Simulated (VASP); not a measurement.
# Tl (Fm-3m) in VASP: notebook, part 2 of 3

VASP 6.6.1. Earlier steps stand in the parts before.

## 3. Electric field gradients, PBE (volume scaled by 1.03)

INCAR reads:

```
SYSTEM = Tl
PREC     = Accurate       ! precision mode
ENCUT    = 520            ! plane-wave cutoff, eV
EDIFF    = 1E-8           ! SCF threshold, eV
ISMEAR   = -1             ! smearing method
SIGMA    = 0.08           ! smearing width, eV
LREAL    = .False.        ! projectors in reciprocal space
LASPH    = .True.         ! aspherical terms in the spheres
NELM     = 60             ! most SCF steps
ALGO     = Normal         ! electronic algorithm
ISIF     = 2              ! what is computed and relaxed
LWAVE    = .False.        ! write WAVECAR
LCHARG   = .False.        ! write CHGCAR
GGA      = PE             ! functional
LEFG     = .True.       
NBANDS   = 12             ! bands
```

KPOINTS reads:

```
Automatic mesh
0
Gamma
  14 14 14
  0 0 0
```

POSCAR reads:

```
Tl
1.0
    0.0000000000      2.5223015249      2.5223015249
    2.5223015249      0.0000000000      2.5223015249
    2.5223015249      2.5223015249      0.0000000000
Tl
1
Direct
    0.0000000000      0.0000000000      0.0000000000
```

Potentials or basis: VASP PAW PBE potentials, release 64 (Tl_d).

Run with:

```bash
> cat potpaw_PBE.64/Tl_d/POTCAR > POTCAR
> mpirun -np 1 vasp_std > vasp.out
```

OUTCAR:

```text
SYSTEM = Tl
   PREC = Accurate
   ENCUT = 520
   EDIFF = 1E-8
   ISMEAR = -1
   LREAL = .False.
   LASPH = .True.
   NELM = 60
   ISIF = 2
   GGA = PE

 ion  position               nearest neighbor table
   1  0.000  0.000  0.000-

  LATTYP: Found a face centered cubic cell.
 ALAT       =     5.0446030498

  Lattice vectors:

 A1 = (   0.0000000000,   2.5223015249,   2.5223015249)
 A2 = (   2.5223015249,   0.0000000000,   2.5223015249)
 A3 = (   2.5223015249,   2.5223015249,   0.0000000000)

Analysis of symmetry for initial positions (statically):
=====================================================================
 Subroutine PRICEL returns:
 Original cell was already a primitive cell.

 Routine SETGRP: Setting up the symmetry group for a
 face centered cubic supercell.

 Subroutine GETGRP returns: Found 48 space group operations
 (whereof 48 operations were pure point group operations)
 out of a pool of 48 trial point group operations.

The static configuration has the point symmetry O_h .

Analysis of symmetry for dynamics (positions and initial velocities):
=====================================================================
 Subroutine PRICEL returns:
 Original cell was already a primitive cell.

 Routine SETGRP: Setting up the symmetry group for a
 face centered cubic supercell.

 Subroutine GETGRP returns: Found 48 space group operations
 (whereof 48 operations were pure point group operations)
 out of a pool of 48 trial point group operations.

The dynamic configuration has the point symmetry O_h .

 Subroutine INISYM returns: Found 48 space group operations
 (whereof 48 operations are pure point group operations),
 and found     1 'primitive' translations

----------------------------------------------------------------------------------------

                                     Primitive cell

  volume of cell :      32.0938

  direct lattice vectors                    reciprocal lattice vectors
     0.000000000  2.522301525  2.522301525    -0.198231653  0.198231653  0.198231653
     2.522301525  0.000000000  2.522301525     0.198231653 -0.198231653  0.198231653
     2.522301525  2.522301525  0.000000000     0.198231653  0.198231653 -0.198231653

  length of vectors
     3.567073025  3.567073025  3.567073025     0.343347294  0.343347294  0.343347294

  position of ions in fractional coordinates (direct lattice)
     0.000000000  0.000000000  0.000000000

  ion indices of the primitive-cell ions
   primitive index   ion index
                 1           1

----------------------------------------------------------------------------------------

 KPOINTS: Automatic mesh

Automatic generation of k-mesh.
 Grid dimensions read from file:
 generate k-points for:   14   14   14

 Generating k-lattice:

  Cartesian coordinates                     Fractional coordinates (reciprocal lattice)
[... 70 lines left out ...]
   PSTRESS=    0.0 pullay stress
   NELECT =      13.0000    total number of electrons
   NUPDOWN=      -1.0000    fix difference up-down
   EMIN   =  10.00;   EMAX   =-10.00  energy-range for DOS
   EFERMI =   0.00;   METHOD = LEGACY
   ISMEAR =    -1;   SIGMA  =   0.08  broadening in eV -4-tet -1-fermi 0-gaus
   EFERMI_NEDOS =   21; number of points for ismear=-14 and -15
   IALGO  =     38    algorithm
   IMIX   =      4    mixing-type and parameters
     AMIX     =   0.40;   BMIX     =  1.00
     AMIX_MAG =   1.60;   BMIX_MAG =  1.00
  volume/ion in A,a.u.               =      32.09       216.58
  Fermi-wavevector in a.u.,A,eV,Ry     =   1.211292  2.289010 19.962862  1.467229
  Thomas-Fermi vector in A             =   2.346812
   LORBIT       =      0    0 simple, 1 ext, 2 COOP (PROOUT), +10 PAW based schemes
   GGA     = PE    functional components
   LHFCALC =     F    Hartree Fock is set to
   AEXX    =    0.0000 exact exchange contribution
   IVDW    =     0    specifies the selected vdW correction
   LEPSILON=     F    determine dielectric tensor
   LRPA    =     F    only Hartree local field effects (RPA)
 non-spin polarized calculation
  energy-cutoff  :      520.00
  volume of cell :       32.09
 maximum number of plane-waves:       887
   NGX = 13   NGY = 13   NGZ = 13

 number of electron      13.0000003 magnetization

 Free energy of the ion-electron system (eV)
  ---------------------------------------------------
  ext. energy  EPLUGINS =         0.00000000
  ---------------------------------------------------
  free energy    TOTEN  =        -2.21094830 eV

  energy without entropy =       -2.19702387  energy(sigma->0) =       -2.20398608

 E-fermi :   5.4164     XC(G=0):  -9.6263

 val. band max:        5.3076293606   @ k =  -0.2857   0.2857   0.0714
 cond. band min:       5.4209938579   @ k =  -0.2857   0.5000   0.2143
 fundamental gap:      0.1133644973
 Fermi energy:         5.4163923896

 k-point     1 :       0.0000    0.0000    0.0000
  band No.  band energies     occupation
      1      -6.0497      2.00000
      2      -6.0497      2.00000
      3      -6.0497      2.00000
      4      -5.8456      2.00000
      5      -5.8456      2.00000
      6      -3.8752      2.00000
      7      14.7403      0.00000
      8      14.7403      0.00000
      9      14.7403      0.00000
     10      16.1974      0.00000
     11      18.3556      0.00000
     12      19.4631      0.00000
[... 331 lines left out ...]
 k-point    24 :       0.2857    0.1429    0.0000
  band No.  band energies     occupation
      1      -6.1247      2.00000
      2      -5.9761      2.00000
      3      -5.9303      2.00000
      4      -5.8849      2.00000
      5      -5.7507      2.00000
      6      -2.4136      2.00000
      7       8.6618      0.00000
      8      12.0101      0.00000
      9      12.3666      0.00000
     10      15.1525      0.00000
     11      16.8124      0.00000
     12      20.7474      0.00000

 [... further k-points ...]

------------------------ aborting loop because EDIFF is reached ----------------------------------------

  FORCE on cell =-STRESS in cart. coord.  units (eV):
  Direction    XX          YY          ZZ          XY          YZ          ZX
  --------------------------------------------------------------------------------------
  -------------------------------------------------------------------------------------
  Total       -0.1534192     -0.1534192     -0.1534192     -0.0000000      0.0000000     -0.0000000
  in kB       -7.6589518     -7.6589518     -7.6589518     -0.0000000      0.0000000     -0.0000000
  external PRESSURE =      -7.6589518 kB  Pullay stress =       0.0000000 kB

 VOLUME and BASIS-vectors are now :
 -----------------------------------------------------------------------------
  energy-cutoff  :      520.00
  volume of cell :       32.09
      direct lattice vectors                 reciprocal lattice vectors
     0.000000000  2.522301525  2.522301525    -0.198231653  0.198231653  0.198231653
     2.522301525  0.000000000  2.522301525     0.198231653 -0.198231653  0.198231653
     2.522301525  2.522301525  0.000000000     0.198231653  0.198231653 -0.198231653

 POSITION                                       TOTAL-FORCE (eV/Angst)
 -----------------------------------------------------------------------------------
      0.00000      0.00000      0.00000        -0.000000      0.000000      0.000000
 -----------------------------------------------------------------------------------
    total drift:                               -0.000000     -0.000000     -0.000000

  FREE ENERGIE OF THE ION-ELECTRON SYSTEM (eV)
  ---------------------------------------------------
  free  energy   TOTEN  =        -2.2109483032 eV

  energy  without entropy=       -2.1970238657  energy(sigma->0) =       -2.20398608

 Electric field gradients (V/A^2)
---------------------------------------------------------------------
 ion       V_xx      V_yy      V_zz      V_xy      V_xz      V_yz
---------------------------------------------------------------------
   1       0.000    -0.000     0.000    -0.000    -0.000    -0.000
---------------------------------------------------------------------

 Electric field gradients after diagonalization (V/A^2)
 (convention: |V_zz| > |V_xx| > |V_yy|)
----------------------------------------------------------------------
 ion       V_xx      V_yy      V_zz     asymmetry (V_yy - V_xx)/ V_zz
----------------------------------------------------------------------
   1       0.000     0.000    -0.001       0.000
----------------------------------------------------------------------

           NMR quadrupolar parameters

 Cq : quadrupolar parameter    Cq=e*Q*V_zz/h
 eta: asymmetry parameters     (V_yy - V_xx)/ V_zz
 Q  : nuclear electric quadrupole moment in mb (millibarn)
----------------------------------------------------------------------
 ion       Cq(MHz)       eta       Q (mb)
----------------------------------------------------------------------
   1      -0.000       0.000       1.000
----------------------------------------------------------------------
```

It took 73 s on 1 thread of AMD EPYC 7R13, shared host; peak memory 0.15 GiB.

What came out:

```
Free energy : -2.2109 eV
Pressure    : -0.8 GPa
```

Caveat: without QUAD_EFG the Cq values of the log hold for a quadrupole moment of 1 mb, not for the nuclei; spin-orbit coupling is left out, which moves the levels of the heavy elements.

## 4. Electric field gradients, PBE (volume scaled by 1.06)

INCAR reads:

```
SYSTEM = Tl
  PREC = Accurate
  ENCUT = 520
  EDIFF = 1E-8
  ISMEAR = -1
  SIGMA = 0.08
  LREAL = .FALSE.
  LASPH = .TRUE.
  NELM = 80
  ALGO = Normal
  ISIF = 2
  LWAVE = .FALSE.
  LCHARG = .FALSE.
  GGA = PE
  LEFG = .TRUE.
  NBANDS = 12
```

KPOINTS reads:

```
regular mesh
0
G
  14 14 14
  0 0 0
```

POSCAR reads:

```
Tl
1.0
    0.0000000000      2.5465559121      2.5465559121
    2.5465559121      0.0000000000      2.5465559121
    2.5465559121      2.5465559121      0.0000000000
Tl
1
Direct
    0.0000000000      0.0000000000      0.0000000000
```

Potentials or basis: VASP PAW PBE potentials, release 64 (Tl_d).

Run with:

```bash
> cat potpaw_PBE.64/Tl_d/POTCAR > POTCAR
> mpirun -np 1 vasp_std > vasp.out
```

OUTCAR:

```text
SYSTEM = Tl
   PREC = Accurate
   ENCUT = 520
   EDIFF = 1E-8
   ISMEAR = -1
   LREAL = .FALSE.
   LASPH = .TRUE.
   NELM = 80
   ISIF = 2
   GGA = PE

 ion  position               nearest neighbor table
   1  0.000  0.000  0.000-

  LATTYP: Found a face centered cubic cell.
 ALAT       =     5.0931118242

  Lattice vectors:

 A1 = (   0.0000000000,   2.5465559121,   2.5465559121)
 A2 = (   2.5465559121,   0.0000000000,   2.5465559121)
 A3 = (   2.5465559121,   2.5465559121,   0.0000000000)

Analysis of symmetry for initial positions (statically):
=====================================================================
 Subroutine PRICEL returns:
 Original cell was already a primitive cell.

 Routine SETGRP: Setting up the symmetry group for a
 face centered cubic supercell.

 Subroutine GETGRP returns: Found 48 space group operations
 (whereof 48 operations were pure point group operations)
 out of a pool of 48 trial point group operations.

The static configuration has the point symmetry O_h .

Analysis of symmetry for dynamics (positions and initial velocities):
=====================================================================
 Subroutine PRICEL returns:
 Original cell was already a primitive cell.

 Routine SETGRP: Setting up the symmetry group for a
 face centered cubic supercell.

 Subroutine GETGRP returns: Found 48 space group operations
 (whereof 48 operations were pure point group operations)
 out of a pool of 48 trial point group operations.

The dynamic configuration has the point symmetry O_h .

 Subroutine INISYM returns: Found 48 space group operations
 (whereof 48 operations are pure point group operations),
 and found     1 'primitive' translations

----------------------------------------------------------------------------------------

                                     Primitive cell

  volume of cell :      33.0286

  direct lattice vectors                    reciprocal lattice vectors
     0.000000000  2.546555912  2.546555912    -0.196343618  0.196343618  0.196343618
     2.546555912  0.000000000  2.546555912     0.196343618 -0.196343618  0.196343618
     2.546555912  2.546555912  0.000000000     0.196343618  0.196343618 -0.196343618

  length of vectors
     3.601373908  3.601373908  3.601373908     0.340077121  0.340077121  0.340077121

  position of ions in fractional coordinates (direct lattice)
     0.000000000  0.000000000  0.000000000

  ion indices of the primitive-cell ions
   primitive index   ion index
                 1           1

----------------------------------------------------------------------------------------

 KPOINTS: regular mesh

Automatic generation of k-mesh.
 Grid dimensions read from file:
 generate k-points for:   14   14   14

 Generating k-lattice:

[... 69 lines left out ...]
   POTIM  = 0.5000    time-step for ionic-motion
   TEBEG  =    0.0;   TEEND  =   0.0 temperature during run
   PSTRESS=    0.0 pullay stress
   NELECT =      13.0000    total number of electrons
   NUPDOWN=      -1.0000    fix difference up-down
   EMIN   =  10.00;   EMAX   =-10.00  energy-range for DOS
   EFERMI =   0.00;   METHOD = LEGACY
   ISMEAR =    -1;   SIGMA  =   0.08  broadening in eV -4-tet -1-fermi 0-gaus
   EFERMI_NEDOS =   21; number of points for ismear=-14 and -15
   IALGO  =     38    algorithm
   IMIX   =      4    mixing-type and parameters
     AMIX     =   0.40;   BMIX     =  1.00
     AMIX_MAG =   1.60;   BMIX_MAG =  1.00
  volume/ion in A,a.u.               =      33.03       222.89
  Fermi-wavevector in a.u.,A,eV,Ry     =   1.199755  2.267209 19.584405  1.439413
  Thomas-Fermi vector in A             =   2.335610
   LORBIT       =      0    0 simple, 1 ext, 2 COOP (PROOUT), +10 PAW based schemes
   GGA     = PE    functional components
   LHFCALC =     F    Hartree Fock is set to
   AEXX    =    0.0000 exact exchange contribution
   IVDW    =     0    specifies the selected vdW correction
   LEPSILON=     F    determine dielectric tensor
   LRPA    =     F    only Hartree local field effects (RPA)
 non-spin polarized calculation
  energy-cutoff  :      520.00
  volume of cell :       33.03
 maximum number of plane-waves:       911
   NGX = 13   NGY = 13   NGZ = 13

 number of electron      12.9999998 magnetization

 Free energy of the ion-electron system (eV)
  ---------------------------------------------------
  ext. energy  EPLUGINS =         0.00000000
  ---------------------------------------------------
  free energy    TOTEN  =        -2.20509162 eV

  energy without entropy =       -2.19070571  energy(sigma->0) =       -2.19789866

 E-fermi :   5.1602     XC(G=0):  -9.4897

 val. band max:        5.0560558205   @ k =  -0.3571   0.3571   0.0000
 cond. band min:       5.1687600949   @ k =  -0.4286   0.3571   0.1429
 fundamental gap:      0.1127042745
 Fermi energy:         5.1602419855

 k-point     1 :       0.0000    0.0000    0.0000
  band No.  band energies     occupation
      1      -6.2884      2.00000
      2      -6.2884      2.00000
      3      -6.2884      2.00000
      4      -6.0994      2.00000
      5      -6.0994      2.00000
      6      -3.9701      2.00000
      7      14.2402      0.00000
      8      14.2402      0.00000
      9      14.2402      0.00000
     10      15.8803      0.00000
     11      17.7358      0.00000
     12      18.9483      0.00000
[... 331 lines left out ...]
 k-point    24 :       0.2857    0.1429    0.0000
  band No.  band energies     occupation
      1      -6.3564      2.00000
      2      -6.2193      2.00000
      3      -6.1772      2.00000
      4      -6.1335      2.00000
      5      -6.0111      2.00000
      6      -2.5541      2.00000
      7       8.2996      0.00000
      8      11.5992      0.00000
      9      11.9150      0.00000
     10      14.7819      0.00000
     11      16.3854      0.00000
     12      20.1756      0.00000

 [... further k-points ...]

------------------------ aborting loop because EDIFF is reached ----------------------------------------

  FORCE on cell =-STRESS in cart. coord.  units (eV):
  Direction    XX          YY          ZZ          XY          YZ          ZX
  --------------------------------------------------------------------------------------
  -------------------------------------------------------------------------------------
  Total       -0.2825916     -0.2825916     -0.2825916     -0.0000000      0.0000000     -0.0000000
  in kB      -13.7081917    -13.7081917    -13.7081917     -0.0000000      0.0000000     -0.0000000
  external PRESSURE =     -13.7081917 kB  Pullay stress =       0.0000000 kB

 VOLUME and BASIS-vectors are now :
 -----------------------------------------------------------------------------
  energy-cutoff  :      520.00
  volume of cell :       33.03
      direct lattice vectors                 reciprocal lattice vectors
     0.000000000  2.546555912  2.546555912    -0.196343618  0.196343618  0.196343618
     2.546555912  0.000000000  2.546555912     0.196343618 -0.196343618  0.196343618
     2.546555912  2.546555912  0.000000000     0.196343618  0.196343618 -0.196343618

 POSITION                                       TOTAL-FORCE (eV/Angst)
 -----------------------------------------------------------------------------------
      0.00000      0.00000      0.00000         0.000000     -0.000000      0.000000
 -----------------------------------------------------------------------------------
    total drift:                               -0.000000     -0.000000     -0.000000

  FREE ENERGIE OF THE ION-ELECTRON SYSTEM (eV)
  ---------------------------------------------------
  free  energy   TOTEN  =        -2.2050916192 eV

  energy  without entropy=       -2.1907057087  energy(sigma->0) =       -2.19789866

 Electric field gradients (V/A^2)
---------------------------------------------------------------------
 ion       V_xx      V_yy      V_zz      V_xy      V_xz      V_yz
---------------------------------------------------------------------
   1      -0.000     0.000     0.000    -0.001    -0.001    -0.001
---------------------------------------------------------------------

 Electric field gradients after diagonalization (V/A^2)
 (convention: |V_zz| > |V_xx| > |V_yy|)
----------------------------------------------------------------------
 ion       V_xx      V_yy      V_zz     asymmetry (V_yy - V_xx)/ V_zz
----------------------------------------------------------------------
   1       0.001     0.001    -0.001       0.000
----------------------------------------------------------------------

           NMR quadrupolar parameters

 Cq : quadrupolar parameter    Cq=e*Q*V_zz/h
 eta: asymmetry parameters     (V_yy - V_xx)/ V_zz
 Q  : nuclear electric quadrupole moment in mb (millibarn)
----------------------------------------------------------------------
 ion       Cq(MHz)       eta       Q (mb)
----------------------------------------------------------------------
   1      -0.000       0.000       1.000
----------------------------------------------------------------------
```

stdout:

```text
POSCAR found type information on POSCAR Tl
 POSCAR found :  1 types and       1 ions
 scaLAPACK will be used
 LDA part: xc-table for (Slater+PW92), standard interpolation
 POSCAR, INCAR and KPOINTS ok, starting setup
 FFT: planning ... GRIDC
 FFT: planning ... GRID_SOFT
 FFT: planning ... GRID
 WAVECAR not read
 entering main loop
ion   1
```

It took 76 s on 1 thread of AMD EPYC 7R13, shared host; peak memory 0.15 GiB.

Results:

```yaml
Free_energy: -2.2051 eV
Pressure: -1.4 GPa
```

Levels at points of the mesh, in eV from the Fermi level:
| k point | band 4 | band 5 | band 6 | band 7 | band 8 | band 9 |
| --- | --- | --- | --- | --- | --- | --- |
| (0.00, 0.00, 0.00) | -11.26 | -11.26 | -9.13 | 9.08 | 9.08 | 9.08 |
| (0.50, 0.00, 0.00) | -11.09 | -11.09 | -5.34 | -2.34 | 7.30 | 7.30 |
| (0.50, 0.50, 0.00) | -11.04 | -11.04 | -3.94 | -1.40 | 3.77 | 3.77 |

Caveat: without QUAD_EFG the Cq values of the log hold for a quadrupole moment of 1 mb, not for the nuclei; spin-orbit coupling is left out, which moves the levels of the heavy elements.

(Part 2 of 3 ends here.)
